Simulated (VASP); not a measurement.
# YbB2 (P6/mmm) in VASP: a series of runs

Runs on YbB2. Level: PBE. Tasks: relaxation of shape and atoms at fixed volume.

Everything below comes from runs of VASP 6.6.1. Logs are shortened: lines on timing, memory, paths and dates and some standing lists are left out, and cuts for length are marked.

**1. The cell of the first run**

It takes space group P6/mmm (No. 191, hexagonal). The conventional cell has a = 3.133 Å, b = 3.133 Å, c = 3.717 Å, α = 90.00°, β = 90.00°, γ = 120.00°. Yb (site symmetry 6/mmm) has 12 B at 2.59 Å and 6 Yb at 3.13 Å within 3.4 Å. B (site symmetry -6m2) has 3 B at 1.81 Å within 2.4 Å.

**2. Relaxation of shape and atoms at fixed volume, PBE (10.54 Å³/atom)**

Contents of INCAR:

```
SYSTEM = YbB2
PREC = Accurate
ENCUT = 600
EDIFF = 1E-6
ISMEAR = 0
SIGMA = 0.1
LREAL = .False.
LASPH = .True.
NELM = 60
ALGO = Normal
ISIF = 4
LWAVE = .False.
LCHARG = .False.
GGA = PE
IBRION = 2
NSW = 50
EDIFFG = -0.01
```

Contents of KPOINTS:

```
Automatic mesh
0
Gamma
  15 15 12
  0 0 0
```

Contents of POSCAR:

```
YbB2
1.0
    3.1333774484      0.0000000000      0.0000000000
   -1.5666887242      2.7135844700      0.0000000000
    0.0000000000      0.0000000000      3.7171439005
Yb B
1 2
Direct
    0.0000000000      0.0000000000      0.0000000000
    0.3333333333      0.6666666667      0.5000000000
    0.6666666667      0.3333333333      0.5000000000
```

Potentials or basis: VASP PAW PBE potentials, release 64 (Yb, B).

Started as:

```sh
$ cat potpaw_PBE.64/Yb/POTCAR potpaw_PBE.64/B/POTCAR > POTCAR
$ mpirun -np 1 vasp_std > vasp.out
```

OUTCAR:

```text
SYSTEM = YbB2
   PREC = Accurate
   ENCUT = 600
   EDIFF = 1E-6
   ISMEAR = 0
   LREAL = .False.
   LASPH = .True.
   NELM = 60
   ISIF = 4
   GGA = PE
   IBRION = 2
   NSW = 50
   EDIFFG = -0.01

 ion  position               nearest neighbor table
   1  0.000  0.000  0.000-   2 2.59   3 2.59   2 2.59   3 2.59   3 2.59   3 2.59   2 2.59   2 2.59
                             3 2.59   3 2.59   2 2.59   2 2.59
   2  0.333  0.667  0.500-   3 1.81   3 1.81   3 1.81   1 2.59   1 2.59   1 2.59   1 2.59   1 2.59
                             1 2.59
   3  0.667  0.333  0.500-   2 1.81   2 1.81   2 1.81   1 2.59   1 2.59   1 2.59   1 2.59   1 2.59
                             1 2.59

  LATTYP: Found a hexagonal cell.
 ALAT       =     3.1333774484
 C/A-ratio  =     1.1863058191

  Lattice vectors:

 A1 = (   3.1333774484,   0.0000000000,   0.0000000000)
 A2 = (  -1.5666887242,   2.7135844700,   0.0000000000)
 A3 = (   0.0000000000,   0.0000000000,   3.7171439005)

Analysis of symmetry for initial positions (statically):
=====================================================================
 Subroutine PRICEL returns:
 Original cell was already a primitive cell.

 Routine SETGRP: Setting up the symmetry group for a
 hexagonal supercell.

 Subroutine GETGRP returns: Found 24 space group operations
 (whereof 24 operations were pure point group operations)
 out of a pool of 24 trial point group operations.

The static configuration has the point symmetry D_6h.

Analysis of symmetry for dynamics (positions and initial velocities):
=====================================================================
 Subroutine PRICEL returns:
 Original cell was already a primitive cell.

 Routine SETGRP: Setting up the symmetry group for a
 hexagonal supercell.

 Subroutine GETGRP returns: Found 24 space group operations
 (whereof 24 operations were pure point group operations)
 out of a pool of 24 trial point group operations.

The dynamic configuration has the point symmetry D_6h.

 Subroutine INISYM returns: Found 24 space group operations
 (whereof 24 operations are pure point group operations),
 and found     1 'primitive' translations

----------------------------------------------------------------------------------------

                                     Primitive cell

  volume of cell :      31.6057

  direct lattice vectors                    reciprocal lattice vectors
     3.133377448  0.000000000  0.000000000     0.319144443  0.184258130  0.000000000
    -1.566688724  2.713584470  0.000000000     0.000000000  0.368516260  0.000000000
     0.000000000  0.000000000  3.717143900     0.000000000  0.000000000  0.269023752

  length of vectors
     3.133377448  3.133377448  3.717143900     0.368516260  0.368516260  0.269023752

  position of ions in fractional coordinates (direct lattice)
     0.000000000  0.000000000  0.000000000
     0.333333333  0.666666667  0.500000000
     0.666666667  0.333333333  0.500000000

  ion indices of the primitive-cell ions
   primitive index   ion index
                 1           1
                 2           2
                 3           3

----------------------------------------------------------------------------------------

 KPOINTS: Automatic mesh

Automatic generation of k-mesh.
 Grid dimensions read from file:
 generate k-points for:   15   15   12

 Generating k-lattice:

  Cartesian coordinates                     Fractional coordinates (reciprocal lattice)
     0.021276296  0.012283875  0.000000000     0.066666667  0.000000000  0.000000000
     0.000000000  0.024567751  0.000000000     0.000000000  0.066666667  0.000000000
     0.000000000  0.000000000  0.022418646     0.000000000  0.000000000  0.083333333

  Length of vectors
     0.024567751  0.024567751  0.022418646

  Shift w.r.t. Gamma in fractional coordinates (k-lattice)
     0.000000000  0.000000000  0.000000000

 Subroutine IBZKPT returns following result:
 ===========================================

 Found    189 irreducible k-points:

 Following reciprocal coordinates:
            Coordinates               Weight
  0.000000  0.000000  0.000000      1.000000
  0.066667  0.000000  0.000000      6.000000
  0.133333  0.000000  0.000000      6.000000
  0.200000  0.000000  0.000000      6.000000
  0.266667  0.000000  0.000000      6.000000
  0.333333  0.000000  0.000000      6.000000
[... 16 lines left out ...]
  0.333333  0.200000  0.000000     12.000000
  0.400000  0.200000  0.000000      6.000000
 [... further k-points ...]
   k-points           NKPTS =    189   k-points in BZ     NKDIM =    189   number of bands    NBANDS=     19
   number of dos      NEDOS =    301   number of ions     NIONS =      3
   total plane-waves  NPLWV =  23520
   dimension x,y,z NGX =    28 NGY =   28 NGZ =   30
   dimension x,y,z NGXF=    56 NGYF=   56 NGZF=   60
   ions per type =               1   2
   NGX,Y,Z   is equivalent  to a cutoff of  14.86, 14.86, 13.42 a.u.
   NGXF,Y,Z  is equivalent  to a cutoff of  29.71, 29.71, 26.83 a.u.
 SYSTEM =  YbB2
   PREC   = accura    normal or accurate (medium, high low for compatibility)
   ISTART =      0    job   : 0-new  1-cont  2-samecut
   ICHARG =      2    charge: 1-file 2-atom 10-const
   ISPIN  =      1    spin polarized calculation?
   LNONCOLLINEAR =      F non collinear calculations
   LSORBIT =      F    spin-orbit coupling
   LASPH  =      T    aspherical Exc in radial PAW
   ENCUT  =  600.0 eV  44.10 Ry    6.64 a.u.   6.26  6.26  7.42*2*pi/ulx,y,z
   NELM   =     60;   NELMIN=  2; NELMDL= -5     # of ELM steps
   EDIFF  = 0.1E-05   stopping-criterion for ELM
   LREAL  =      F    real-space projection
   EDIFFG = -.1E-01   stopping-criterion for IOM
   NSW    =     50    number of steps for IOM
   IBRION =      2    ionic relax: 0-MD 1-quasi-New 2-CG
   NFREE  =      1    steps in history (QN), initial steepest desc. (CG)
   ISIF   =      4    stress and relaxation
   ISYM   =      2    0-nonsym 1-usesym 2-fastsym
   POTIM  = 0.5000    time-step for ionic-motion
   TEBEG  =    0.0;   TEEND  =   0.0 temperature during run
   PSTRESS=    0.0 pullay stress
   NELECT =      30.0000    total number of electrons
   NUPDOWN=      -1.0000    fix difference up-down
   EMIN   =  10.00;   EMAX   =-10.00  energy-range for DOS
   EFERMI =   0.00;   METHOD = LEGACY
   ISMEAR =     0;   SIGMA  =   0.10  broadening in eV -4-tet -1-fermi 0-gaus
   EFERMI_NEDOS =   21; number of points for ismear=-14 and -15
   IALGO  =     38    algorithm
   IMIX   =      4    mixing-type and parameters
     AMIX     =   0.40;   BMIX     =  1.00
     AMIX_MAG =   1.60;   BMIX_MAG =  1.00
  volume/ion in A,a.u.               =      10.54        71.10
  Fermi-wavevector in a.u.,A,eV,Ry     =   1.608892  3.040364 35.219116  2.588532
  Thomas-Fermi vector in A             =   2.704689
   LORBIT       =      0    0 simple, 1 ext, 2 COOP (PROOUT), +10 PAW based schemes
   GGA     = PE    functional components
   LHFCALC =     F    Hartree Fock is set to
   AEXX    =    0.0000 exact exchange contribution
   IVDW    =     0    specifies the selected vdW correction
   LEPSILON=     F    determine dielectric tensor
   LRPA    =     F    only Hartree local field effects (RPA)
 conjugate gradient relaxation of ions
 non-spin polarized calculation
 Gauss-broadening in eV      SIGMA  =   0.10
  energy-cutoff  :      600.00
  volume of cell :       31.61
 maximum number of plane-waves:      1068
 NGX is ok and might be reduce to    28

 number of electron      30.0000001 magnetization

 Free energy of the ion-electron system (eV)
  ---------------------------------------------------
  ext. energy  EPLUGINS =         0.00000000
  ---------------------------------------------------
  free energy    TOTEN  =       -17.98728161 eV

  energy without entropy =      -17.97067383  energy(sigma->0) =      -17.97897772

 E-fermi :   4.5461     XC(G=0): -12.7110

 val. band max:        4.5440996208   @ k =   0.0667   0.0667   0.1667
 cond. band min:       4.5475035027   @ k =   0.4000   0.1333   0.2500
 fundamental gap:      0.0034038820
 Fermi energy:         4.5461030440

 k-point     1 :       0.0000    0.0000    0.0000
  band No.  band energies     occupation
      1     -46.2736      2.00000
      2     -18.5112      2.00000
      3     -17.9796      2.00000
      4     -17.9796      2.00000
      5      -6.9679      2.00000
      6       2.9038      2.00000
[... 11 lines left out ...]
     18      11.4414      0.00000
     19      11.8489      0.00000

 k-point     2 :       0.0667    0.0000    0.0000
  band No.  band energies     occupation
      1     -46.2693      2.00000
      2     -18.4999      2.00000
      3     -18.0432      2.00000
      4     -17.9926      2.00000
      5      -6.8676      2.00000
      6       2.8739      2.00000
[... 11 lines left out ...]
     18      11.0871      0.00000
     19      12.4237      0.00000

 k-point     3 :       0.1333    0.0000    0.0000
  band No.  band energies     occupation
      1     -46.2570      2.00000
      2     -18.4678      2.00000
      3     -18.2184      2.00000
      4     -18.0293      2.00000
      5      -6.5775      2.00000
      6       2.7904      2.00000
[... 11 lines left out ...]
     18      10.9772      0.00000
     19      12.0024      0.00000

 k-point     4 :       0.2000    0.0000    0.0000
  band No.  band energies     occupation
      1     -46.2388      2.00000
      2     -18.4658      2.00000
      3     -18.4201      2.00000
      4     -18.0827      2.00000
      5      -6.1236      2.00000
      6       1.9163      2.00000
[... 11 lines left out ...]
     18      10.9887      0.00000
     19      11.2631      0.00000

 k-point     5 :       0.2667    0.0000    0.0000
  band No.  band energies     occupation
      1     -46.2178      2.00000
      2     -18.7358      2.00000
      3     -18.3647      2.00000
      4     -18.1433      2.00000
      5      -5.5355      2.00000
      6       0.8763      2.00000
[... 11 lines left out ...]
     18      10.0424      0.00000
     19      11.3309      0.00000

 k-point     6 :       0.3333    0.0000    0.0000
  band No.  band energies     occupation
      1     -46.1977      2.00000
      2     -18.9818      2.00000
      3     -18.3111      2.00000
      4     -18.2005      2.00000
      5      -4.8385      2.00000
      6      -0.1790      2.00000
[... 11 lines left out ...]
     18      10.0824      0.00000
     19      11.0120      0.00000

 k-point     7 :       0.4000    0.0000    0.0000
  band No.  band energies     occupation
      1     -46.1819      2.00000
      2     -19.1667      2.00000
      3     -18.2688      2.00000
      4     -18.2447      2.00000
      5      -4.0525      2.00000
      6      -1.2106      2.00000
[... 11 lines left out ...]
     18      10.7801      0.00000
     19      11.3965      0.00000

 k-point     8 :       0.4667   -0.0000    0.0000
  band No.  band energies     occupation
      1     -46.1732      2.00000
      2     -19.2654      2.00000
      3     -18.2688      2.00000
      4     -18.2454      2.00000
      5      -3.2110      2.00000
      6      -2.1768      2.00000
[... 256 lines left out ...]
 k-point    20 :       0.4000    0.1333    0.0000
  band No.  band energies     occupation
      1     -46.1691      2.00000
      2     -19.1995      2.00000
      3     -18.4145      2.00000
      4     -18.2346      2.00000
      5      -2.9583      2.00000
      6      -1.9962      2.00000
[... 11 lines left out ...]
     18      11.0977      0.00000
     19      12.7177      0.00000

 k-point    21 :       0.2000    0.2000    0.0000
  band No.  band energies     occupation
      1     -46.1928      2.00000
      2     -18.9241      2.00000
      3     -18.3469      2.00000
      4     -18.2983      2.00000
      5      -4.6629      2.00000
      6       0.2641      2.00000
[... 11 lines left out ...]
     18       8.2732      0.00000
     19      13.0311      0.00000

 k-point    22 :       0.2667    0.2000    0.0000
  band No.  band energies     occupation
      1     -46.1780      2.00000
      2     -19.0360      2.00000
      3     -18.4606      2.00000
      4     -18.2585      2.00000
      5      -3.9313      2.00000
      6      -0.4521      2.00000
[... 11 lines left out ...]
     18       8.6343      0.00000
     19      13.6202      0.00000

 k-point    23 :       0.3333    0.2000    0.0000
  band No.  band energies     occupation
      1     -46.1678      2.00000
      2     -19.1049      2.00000
      3     -18.5430      2.00000
      4     -18.2313      2.00000
      5      -3.1115      2.00000
      6      -1.3150      2.00000
[... 11 lines left out ...]
     18       9.6949      0.00000
     19      13.1671      0.00000

 k-point    24 :       0.4000    0.2000    0.0000
  band No.  band energies     occupation
      1     -46.1642      2.00000
      2     -19.1279      2.00000
      3     -18.5731      2.00000
      4     -18.2216      2.00000
      5      -2.2616      2.00000
      6      -2.1911      2.00000
[... 11 lines left out ...]
     18      10.3755      0.00000
     19      12.6482      0.00000

 [... further k-points ...]

------------------------ aborting loop because EDIFF is reached ----------------------------------------

  FORCE on cell =-STRESS in cart. coord.  units (eV):
  Direction    XX          YY          ZZ          XY          YZ          ZX
  --------------------------------------------------------------------------------------
  -------------------------------------------------------------------------------------
  Total        3.9892838      3.9892838      4.0011714      0.0000000      0.0000000      0.0000000
  in kB      202.2274408    202.2274408    202.8300533      0.0000000      0.0000000      0.0000000
  external PRESSURE =     202.4283117 kB  Pullay stress =       0.0000000 kB

 VOLUME and BASIS-vectors are now :
 -----------------------------------------------------------------------------
  energy-cutoff  :      600.00
  volume of cell :       31.61
      direct lattice vectors                 reciprocal lattice vectors
     3.133377448  0.000000000  0.000000000     0.319144443  0.184258130  0.000000000
    -1.566688724  2.713584470  0.000000000     0.000000000  0.368516260  0.000000000
     0.000000000  0.000000000  3.717143900     0.000000000  0.000000000  0.269023752

 POSITION                                       TOTAL-FORCE (eV/Angst)
 -----------------------------------------------------------------------------------
      0.00000      0.00000      0.00000         0.000000      0.000000      0.000000
     -0.00000      1.80906      1.85857         0.000000      0.000000      0.000000
      1.56669      0.90453      1.85857        -0.000000     -0.000000      0.000000
 -----------------------------------------------------------------------------------
    total drift:                               -0.000000      0.000000      0.000000

  FREE ENERGIE OF THE ION-ELECTRON SYSTEM (eV)
  ---------------------------------------------------
  free  energy   TOTEN  =       -17.9872816069 eV

  energy  without entropy=      -17.9706738326  energy(sigma->0) =      -17.97897772

 reached required accuracy - stopping structural energy minimisation
```

It took 6.9 min on 1 thread of Intel Xeon 6975P-C (Granite Rapids), shared host; peak memory 0.31 GiB.

Results:

```yaml
Free_energy: -17.9873 eV
Pressure_after_relaxing: 20.2 GPa
Band_gap_on_the_k_mesh: zero (bands 15 and 16 overlap by 1.44 eV)
```

Final structure:
```
CELL_PARAMETERS angstrom
3.13338 0.00000 0.00000
-1.56669 2.71358 0.00000
0.00000 0.00000 3.71714
ATOMIC_POSITIONS crystal
Yb 0.00000 0.00000 0.00000
B 0.33333 0.66667 0.50000
B 0.66667 0.33333 0.50000
```

Caveat: spin-orbit coupling is left out, which moves the levels of the heavy elements.

**3. Relaxation of shape and atoms at fixed volume, PBE (10.88 Å³/atom)**

This run uses another cell than the first one, of 10.88 Å³/atom.

Contents of INCAR:

```
SYSTEM = YbB2
  ALGO = Normal
  EDIFF = 1E-7
  EDIFFG = -0.01
  ENCUT = 600
  GGA = PE
  IBRION = 2
  ISIF = 4
  ISMEAR = 0
  LASPH = .True.
  LCHARG = .False.
  LREAL = .False.
  LWAVE = .False.
  NELM = 100
  NSW = 50
  PREC = Accurate
  SIGMA = 0.1
```

Contents of KPOINTS:

```
k-points
0
Gamma
  15 15 12
  0 0 0
```

Contents of POSCAR:

```
YbB2
1.0
    3.1657762187      0.0000000000      0.0000000000
   -1.5828881093      2.7416426281      0.0000000000
    0.0000000000      0.0000000000      3.7614980193
Yb B
1 2
Direct
    0.0000000000      0.0000000000      0.0000000000
    0.3333333333      0.6666666667      0.5000000000
    0.6666666667      0.3333333333      0.5000000000
```

Potentials or basis: VASP PAW PBE potentials, release 64 (Yb, B).

Started as:

```sh
$ cat potpaw_PBE.64/Yb/POTCAR potpaw_PBE.64/B/POTCAR > POTCAR
$ mpirun -np 1 vasp_std > vasp.out
```

Wall time 10 min (1 thread of Intel Xeon 6975P-C (Granite Rapids), shared host); peak memory 0.32 GiB.

The run converged. Its results:

```
Free energy             : -18.0757 eV
Pressure after relaxing : 10.4 GPa
Band gap on the k mesh  : zero (bands 15 and 16 overlap by 1.38 eV)
```

Stress tensor (GPa, compression positive):
```
10.50  0.00  0.00
 0.00 10.50  0.00
 0.00  0.00 10.33
```

Final structure:
```cif
data_structure
_symmetry_space_group_name_H-M 'P 1'
_symmetry_Int_Tables_number 1
_cell_length_a 3.1658
_cell_length_b 3.1658
_cell_length_c 3.7615
_cell_angle_alpha 90.000
_cell_angle_beta 90.000
_cell_angle_gamma 120.000
_cell_volume 32.65
loop_
_atom_site_label
_atom_site_type_symbol
_atom_site_fract_x
_atom_site_fract_y
_atom_site_fract_z
_atom_site_occupancy
Yb1 Yb 0.00000 0.00000 0.00000 1
B1 B 0.33333 0.66667 0.50000 1
B2 B 0.66667 0.33333 0.50000 1
```

Levels at points of the mesh, in eV from the Fermi level:
| k point | band 12 | band 13 | band 14 | band 15 | band 16 | band 17 | band 18 | band 19 |
| --- | --- | --- | --- | --- | --- | --- | --- | --- |
| (0.00, 0.00, 0.00) | -0.41 | -0.39 | -0.39 | -0.37 | 0.09 | 6.75 | 6.75 | 7.03 |
| (0.00, 0.00, 0.50) | -0.32 | -0.32 | 1.07 | 1.07 | 3.70 | 3.71 | 4.13 | 4.18 |

Caveat: spin-orbit coupling is left out, which moves the levels of the heavy elements.
